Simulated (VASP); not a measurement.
A run of VASP 6.6.1 is set up as follows.

INCAR

```
SYSTEM = BeH2
ALGO     = Normal         ! electronic algorithm
EDIFF    = 1E-6           ! SCF threshold, eV
ENCUT    = 600            ! plane-wave cutoff, eV
GGA      = PE             ! functional
GGA_COMPAT= .FALSE.      
ISIF     = 2              ! what is computed and relaxed
ISMEAR   = 0              ! smearing method
LASPH    = .TRUE.         ! aspherical terms in the spheres
LCHARG   = .FALSE.        ! write CHGCAR
LREAL    = .FALSE.        ! projectors in reciprocal space
LWAVE    = .FALSE.        ! write WAVECAR
NBANDS   = 13             ! bands
NELM     = 120            ! most SCF steps
PREC     = Accurate       ! precision mode
SIGMA    = 0.15           ! smearing width, eV
```

The input KPOINTS:

```
k-points
0
G
  3 3 3
  0 0 0
```

The input POSCAR:

```
BeH2
1.0
    1.8624198437      1.0752685962      3.5019458418
   -1.8624198437      1.0752685962      3.5019458418
    0.0000000000     -2.1505371981      3.5019458401
Be H
2 4
Direct
    0.5000000000      0.5000000000      0.5000000000
    0.0000000000      0.0000000000      0.0000000000
    0.1318556094      0.1318556094      0.1318556094
    0.8681443906      0.8681443906      0.8681443906
    0.6318232734      0.6318232734      0.6318232734
    0.3681767266      0.3681767266      0.3681767266
```

Potentials or basis: VASP PAW PBE potentials, release 64 (Be, H).

The run is started by

```sh
$ cat potpaw_PBE.64/Be/POTCAR potpaw_PBE.64/H/POTCAR > POTCAR
$ mpirun -np 1 vasp_std > vasp.out
```

(1) What does it give for the band gap on the k mesh?

(2) Predict the largest force.

Answers

(1) 1.33 eV.

(2) 0.005 eV/Å.

Caveat: the k points lie up to 0.68 Å⁻¹ apart.

The PBE single point behind this (6 atoms in its input) took 12 s of wall time on one MPI rank of Intel Xeon 8259CL. The host was shared with other jobs, which can slow a run.
